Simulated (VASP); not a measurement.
# ZnS (F-43m) in VASP: notebook

Runs on ZnS. Level: r2SCAN. Tasks: single point, relaxation of cell and atoms.

Program: VASP 6.6.1. These are calculated values, not measurements. Logs are shortened: lines on timing, memory, paths and dates and some standing lists are left out, and cuts for length are marked.

### Step 1. The cell of the first run

It takes space group F-43m (No. 216, cubic). The conventional cell has a = 5.391 Å, b = 5.391 Å, c = 5.391 Å, α = 90.00°, β = 90.00°, γ = 90.00°. Zn (site symmetry -43m) has 4 S at 2.33 Å within 3.1 Å. Within 3.1 Å of S (site symmetry -43m) lie 4 Zn at 2.33 Å.

### Step 2. Single point, r2SCAN

POSCAR reads:

```
ZnS
1.0
    0.0000000000      2.6953637720      2.6953637720
    2.6953637720      0.0000000000      2.6953637720
    2.6953637720      2.6953637720      0.0000000000
Zn S
1 1
Direct
    0.0000000000      0.0000000000      0.0000000000
    0.2500000000      0.2500000000      0.2500000000
```

INCAR.step1 reads:

```
PREC = Accurate
ENCUT = 550
ISMEAR = 0
SIGMA = 0.02
LREAL = F
LASPH = T
NELM = 120
NBANDS = 16
GGA = PE
ALGO = Normal
EDIFF = 1E-5
LWAVE = T
LCHARG = F
GGA_COMPAT = F
```

INCAR.step2 reads:

```
PREC = Accurate
ENCUT = 550
EDIFF = 1E-6
ISMEAR = 0
SIGMA = 0.02
LREAL = F
LASPH = T
NELM = 120
ALGO = Normal
ISIF = 2
LWAVE = F
LCHARG = T
METAGGA = R2SCAN
LMIXTAU = T
LELF = T
LVHAR = T
NBANDS = 16
ISTART = 1
GGA_COMPAT = F
```

KPOINTS reads:

```
Automatic mesh
0
Gamma
  6 6 6
```

Potentials or basis: VASP PAW PBE potentials, release 64 (Zn, S).

The run is started by

```sh
> cat potpaw_PBE.64/Zn/POTCAR potpaw_PBE.64/S/POTCAR > POTCAR
> cp INCAR.step1 INCAR
> mpirun -np 1 vasp_std > vasp.out
> cp INCAR.step2 INCAR
> mpirun -np 1 vasp_std > vasp.out
```

OUTCAR:

```text
PREC = Accurate
   ENCUT = 550
   EDIFF = 1E-6
   ISMEAR = 0
   LREAL = F
   LASPH = T
   NELM = 120
   ISIF = 2
   METAGGA = R2SCAN
   ISTART = 1

 ion  position               nearest neighbor table
   1  0.000  0.000  0.000-   2 2.33   2 2.33   2 2.33   2 2.33
   2  0.250  0.250  0.250-   1 2.33   1 2.33   1 2.33   1 2.33

  LATTYP: Found a face centered cubic cell.
 ALAT       =     5.3907275440

  Lattice vectors:

 A1 = (   0.0000000000,   2.6953637720,   2.6953637720)
 A2 = (   2.6953637720,   0.0000000000,   2.6953637720)
 A3 = (   2.6953637720,   2.6953637720,   0.0000000000)

Analysis of symmetry for initial positions (statically):
=====================================================================
 Subroutine PRICEL returns:
 Original cell was already a primitive cell.

 Routine SETGRP: Setting up the symmetry group for a
 face centered cubic supercell.

 Subroutine GETGRP returns: Found 24 space group operations
 (whereof 24 operations were pure point group operations)
 out of a pool of 48 trial point group operations.

The static configuration has the point symmetry T_d .

Analysis of symmetry for dynamics (positions and initial velocities):
=====================================================================
 Subroutine PRICEL returns:
 Original cell was already a primitive cell.

 Routine SETGRP: Setting up the symmetry group for a
 face centered cubic supercell.

 Subroutine GETGRP returns: Found 24 space group operations
 (whereof 24 operations were pure point group operations)
 out of a pool of 48 trial point group operations.

The dynamic configuration has the point symmetry T_d .

 Subroutine INISYM returns: Found 24 space group operations
 (whereof 24 operations are pure point group operations),
 and found     1 'primitive' translations

----------------------------------------------------------------------------------------

                                     Primitive cell

  volume of cell :      39.1636

  direct lattice vectors                    reciprocal lattice vectors
     0.000000000  2.695363772  2.695363772    -0.185503718  0.185503718  0.185503718
     2.695363772  0.000000000  2.695363772     0.185503718 -0.185503718  0.185503718
     2.695363772  2.695363772  0.000000000     0.185503718  0.185503718 -0.185503718

  length of vectors
     3.811820002  3.811820002  3.811820002     0.321301864  0.321301864  0.321301864

  position of ions in fractional coordinates (direct lattice)
     0.000000000  0.000000000  0.000000000
     0.250000000  0.250000000  0.250000000

  ion indices of the primitive-cell ions
   primitive index   ion index
                 1           1
                 2           2

----------------------------------------------------------------------------------------

 KPOINTS: Automatic mesh

Automatic generation of k-mesh.
 Grid dimensions read from file:
 generate k-points for:    6    6    6

 Generating k-lattice:

  Cartesian coordinates                     Fractional coordinates (reciprocal lattice)
    -0.030917286  0.030917286  0.030917286     0.166666667  0.000000000  0.000000000
     0.030917286 -0.030917286  0.030917286     0.000000000  0.166666667  0.000000000
     0.030917286  0.030917286 -0.030917286     0.000000000  0.000000000  0.166666667

  Length of vectors
     0.053550311  0.053550311  0.053550311

  Shift w.r.t. Gamma in fractional coordinates (k-lattice)
     0.000000000  0.000000000  0.000000000

 Subroutine IBZKPT returns following result:
 ===========================================

 Found     16 irreducible k-points:

 Following reciprocal coordinates:
            Coordinates               Weight
  0.000000  0.000000  0.000000      1.000000
  0.166667  0.000000  0.000000      8.000000
  0.333333  0.000000  0.000000      8.000000
  0.500000  0.000000  0.000000      4.000000
  0.166667  0.166667  0.000000      6.000000
  0.333333  0.166667  0.000000     24.000000
[... 8 lines left out ...]
 -0.333333  0.333333  0.166667     24.000000
 -0.333333  0.500000  0.166667     12.000000
   k-points           NKPTS =     16   k-points in BZ     NKDIM =     16   number of bands    NBANDS=     16
   number of dos      NEDOS =    301   number of ions     NIONS =      2
   total plane-waves  NPLWV =  27000
   dimension x,y,z NGX =    30 NGY =   30 NGZ =   30
   dimension x,y,z NGXF=    60 NGYF=   60 NGZF=   60
   ions per type =               1   1
   NGX,Y,Z   is equivalent  to a cutoff of  13.08, 13.08, 13.08 a.u.
   NGXF,Y,Z  is equivalent  to a cutoff of  26.17, 26.17, 26.17 a.u.
 SYSTEM =  unknown system
   PREC   = accura    normal or accurate (medium, high low for compatibility)
   ISTART =      1    job   : 0-new  1-cont  2-samecut
   ICHARG =      0    charge: 1-file 2-atom 10-const
   ISPIN  =      1    spin polarized calculation?
   LNONCOLLINEAR =      F non collinear calculations
   LSORBIT =      F    spin-orbit coupling
   LASPH  =      T    aspherical Exc in radial PAW
   ENCUT  =  550.0 eV  40.42 Ry    6.36 a.u.   7.29  7.29  7.29*2*pi/ulx,y,z
   NELM   =    120;   NELMIN=  2; NELMDL=  0     # of ELM steps
   EDIFF  = 0.1E-05   stopping-criterion for ELM
   LREAL  =      F    real-space projection
   EDIFFG = 0.1E-04   stopping-criterion for IOM
   NSW    =      0    number of steps for IOM
   IBRION =     -1    ionic relax: 0-MD 1-quasi-New 2-CG
   NFREE  =      0    steps in history (QN), initial steepest desc. (CG)
   ISIF   =      2    stress and relaxation
   ISYM   =      2    0-nonsym 1-usesym 2-fastsym
   POTIM  = 0.5000    time-step for ionic-motion
   TEBEG  =    0.0;   TEEND  =   0.0 temperature during run
   PSTRESS=    0.0 pullay stress
   NELECT =      18.0000    total number of electrons
   NUPDOWN=      -1.0000    fix difference up-down
   EMIN   =  10.00;   EMAX   =-10.00  energy-range for DOS
   EFERMI =   0.00;   METHOD = LEGACY
   ISMEAR =     0;   SIGMA  =   0.02  broadening in eV -4-tet -1-fermi 0-gaus
   EFERMI_NEDOS =   21; number of points for ismear=-14 and -15
   IALGO  =     38    algorithm
   IMIX   =      4    mixing-type and parameters
     AMIX     =   0.40;   BMIX     =  1.00
     AMIX_MAG =   1.60;   BMIX_MAG =  1.00
  volume/ion in A,a.u.               =      19.58       132.14
  Fermi-wavevector in a.u.,A,eV,Ry     =   1.263392  2.387466 21.717082  1.596161
  Thomas-Fermi vector in A             =   2.396752
   LORBIT       =      0    0 simple, 1 ext, 2 COOP (PROOUT), +10 PAW based schemes
   METAGGA = R2SCAN    functional components
   LHFCALC =     F    Hartree Fock is set to
   AEXX    =    0.0000 exact exchange contribution
   IVDW    =     0    specifies the selected vdW correction
   LEPSILON=     F    determine dielectric tensor
   LRPA    =     F    only Hartree local field effects (RPA)
 non-spin polarized calculation
 Gauss-broadening in eV      SIGMA  =   0.02
  energy-cutoff  :      550.00
  volume of cell :       39.16
 maximum number of plane-waves:      1167
 NGX is ok and might be reduce to    30

 number of electron      18.0000017 magnetization

 Free energy of the ion-electron system (eV)
  ---------------------------------------------------
  ext. energy  EPLUGINS =         0.00000000
  ---------------------------------------------------
  free energy    TOTEN  =       -18.86402357 eV

  energy without entropy =      -18.86402357  energy(sigma->0) =      -18.86402357

 E-fermi :   2.0444     XC(G=0): -10.3209

 val. band max:        1.9020830793   @ k =   0.0000   0.0000   0.0000
 cond. band min:       4.6105616659   @ k =   0.0000   0.0000   0.0000
 fundamental gap:      2.7084785866
 Fermi energy:         2.0444140415

 k-point     1 :       0.0000    0.0000    0.0000
  band No.  band energies     occupation
      1     -11.8262      2.00000
      2      -4.6281      2.00000
      3      -4.6281      2.00000
      4      -4.6281      2.00000
      5      -4.0732      2.00000
      6      -4.0732      2.00000
[... 8 lines left out ...]
     15      14.2137      0.00000
     16      14.4848      0.00000

 k-point     2 :       0.1667    0.0000    0.0000
  band No.  band energies     occupation
      1     -11.6165      2.00000
      2      -4.6174      2.00000
      3      -4.5903      2.00000
      4      -4.5903      2.00000
      5      -4.0750      2.00000
      6      -4.0750      2.00000
[... 8 lines left out ...]
     15      13.4002      0.00000
     16      15.2708      0.00000

 k-point     3 :       0.3333    0.0000    0.0000
  band No.  band energies     occupation
      1     -11.1414      2.00000
      2      -4.5256      2.00000
      3      -4.5256      2.00000
      4      -4.4472      2.00000
      5      -4.0615      2.00000
      6      -4.0615      2.00000
[... 8 lines left out ...]
     15      14.0765      0.00000
     16      14.3808      0.00000

 k-point     4 :       0.5000    0.0000    0.0000
  band No.  band energies     occupation
      1     -10.8670      2.00000
      2      -4.5013      2.00000
      3      -4.5013      2.00000
      4      -4.0432      2.00000
      5      -4.0432      2.00000
      6      -3.8724      2.00000
[... 8 lines left out ...]
     15      15.9821      0.00000
     16      15.9821      0.00000
[... 172 lines left out ...]
 k-point    14 :       0.5000    0.3333    0.1667
  band No.  band energies     occupation
      1     -10.8117      2.00000
      2      -4.5209      2.00000
      3      -4.4304      2.00000
      4      -4.3050      2.00000
      5      -4.0495      2.00000
      6      -4.0014      2.00000
[... 8 lines left out ...]
     15      16.6461      0.00000
     16      17.3157      0.00000

 k-point    15 :      -0.3333    0.3333    0.1667
  band No.  band energies     occupation
      1     -10.6248      2.00000
      2      -4.4791      2.00000
      3      -4.3861      2.00000
      4      -4.1335      2.00000
      5      -4.0860      2.00000
      6      -3.7589      2.00000
[... 8 lines left out ...]
     15      16.4442      0.00000
     16      17.1196      0.00000

 k-point    16 :      -0.3333    0.5000    0.1667
  band No.  band energies     occupation
      1     -10.5389      2.00000
      2      -4.5166      2.00000
      3      -4.3078      2.00000
      4      -4.2097      2.00000
      5      -4.0503      2.00000
      6      -3.7156      2.00000
[... 8 lines left out ...]
     15      16.5228      0.00000
     16      17.5910      0.00000

------------------------ aborting loop because EDIFF is reached ----------------------------------------

  FORCE on cell =-STRESS in cart. coord.  units (eV):
  Direction    XX          YY          ZZ          XY          YZ          ZX
  --------------------------------------------------------------------------------------
  -------------------------------------------------------------------------------------
  Total       -0.0155622     -0.0155622     -0.0155622     -0.0000000      0.0000000     -0.0000000
  in kB       -0.6366461     -0.6366461     -0.6366461     -0.0000000      0.0000000     -0.0000000
  external PRESSURE =      -0.6366461 kB  Pullay stress =       0.0000000 kB

 VOLUME and BASIS-vectors are now :
 -----------------------------------------------------------------------------
  energy-cutoff  :      550.00
  volume of cell :       39.16
      direct lattice vectors                 reciprocal lattice vectors
     0.000000000  2.695363772  2.695363772    -0.185503718  0.185503718  0.185503718
     2.695363772  0.000000000  2.695363772     0.185503718 -0.185503718  0.185503718
     2.695363772  2.695363772  0.000000000     0.185503718  0.185503718 -0.185503718

 POSITION                                       TOTAL-FORCE (eV/Angst)
 -----------------------------------------------------------------------------------
      0.00000      0.00000      0.00000        -0.000000      0.000000      0.000000
      1.34768      1.34768      1.34768         0.000000     -0.000000     -0.000000
 -----------------------------------------------------------------------------------
    total drift:                               -0.000001     -0.000001     -0.000001

  FREE ENERGIE OF THE ION-ELECTRON SYSTEM (eV)
  ---------------------------------------------------
  free  energy   TOTEN  =       -18.8640235656 eV

  energy  without entropy=      -18.8640235656  energy(sigma->0) =      -18.86402357
```

Run time: 94 s. Hardware: 1 thread of Intel Xeon 8259CL, shared host; peak memory 0.14 GiB.

Results:

* Free energy: -18.8640 eV
* Pressure: -0.1 GPa
* Band gap on the k mesh: 2.71 eV

Levels at points of the mesh, in eV from the valence-band top:
| k point | band 5 | band 6 | band 7 | band 8 | band 9 | band 10 | band 11 | band 12 | band 13 | band 14 |
| --- | --- | --- | --- | --- | --- | --- | --- | --- | --- | --- |
| (0.00, 0.00, 0.00) | -5.98 | -5.98 | 0.00 | 0.00 | 0.00 | 2.71 | 6.90 | 6.90 | 6.90 | 12.31 |
| (0.50, 0.00, 0.00) | -5.95 | -5.77 | -5.45 | -0.90 | -0.90 | 3.83 | 7.39 | 7.39 | 9.44 | 12.90 |
| (0.50, 0.50, 0.00) | -5.90 | -5.76 | -4.64 | -2.31 | -2.31 | 3.71 | 4.48 | 11.82 | 12.87 | 12.87 |

Caveat: the PAW data sets were made with another functional, which shifts forces and pressure a little.

### Step 3. Single point, r2SCAN

POSCAR is that of step 2.

INCAR.step1 reads:

```
SYSTEM = ZnS
PREC = Accurate
ENCUT = 550
ISMEAR = 0
SIGMA = 0.01
LREAL = .FALSE.
LASPH = .TRUE.
NELM = 120
NBANDS = 16
GGA = PE
ALGO = Normal
EDIFF = 1E-5
LWAVE = .TRUE.
LCHARG = .FALSE.
GGA_COMPAT = .FALSE.
```

INCAR.step2 reads:

```
SYSTEM = ZnS
PREC = Accurate
ENCUT = 550
EDIFF = 1E-6
ISMEAR = 0
SIGMA = 0.01
LREAL = .FALSE.
LASPH = .TRUE.
NELM = 120
ALGO = Normal
ISIF = 2
LWAVE = .FALSE.
LCHARG = .TRUE.
METAGGA = R2SCAN
LMIXTAU = .TRUE.
LELF = .TRUE.
LVHAR = .TRUE.
NBANDS = 16
ISTART = 1
GGA_COMPAT = .FALSE.
```

KPOINTS reads:

```
regular mesh
0
G
  6 6 6
  0 0 0
```

Potentials or basis: VASP PAW PBE potentials, release 64 (Zn, S).

The run is started by

```sh
> cat potpaw_PBE.64/Zn/POTCAR potpaw_PBE.64/S/POTCAR > POTCAR
> cp INCAR.step1 INCAR
> mpirun -np 1 vasp_std > vasp.out
> cp INCAR.step2 INCAR
> mpirun -np 1 vasp_std > vasp.out
```

Run time: 1.9 min. Hardware: 1 thread of Intel Xeon 8259CL, shared host; peak memory 0.14 GiB.

Results (log left out):

| Quantity | Value |
| --- | --- |
| Free energy | -18.8640 eV |
| Pressure | -0.1 GPa |
| Band gap on the k mesh | 2.71 eV |

Levels at points of the mesh, in eV from the valence-band top:
| k point | band 6 | band 7 | band 8 | band 9 | band 10 | band 11 | band 12 | band 13 |
| --- | --- | --- | --- | --- | --- | --- | --- | --- |
| (0.00, 0.00, 0.00) | -5.98 | 0.00 | 0.00 | 0.00 | 2.71 | 6.90 | 6.90 | 6.90 |
| (0.50, 0.00, 0.00) | -5.77 | -5.45 | -0.90 | -0.90 | 3.83 | 7.39 | 7.39 | 9.44 |
| (0.50, 0.50, 0.00) | -5.76 | -4.64 | -2.31 | -2.31 | 3.71 | 4.48 | 11.82 | 12.87 |

Caveat: the PAW data sets were made with another functional, which shifts forces and pressure a little.

(Continued in part 2 of 2.)
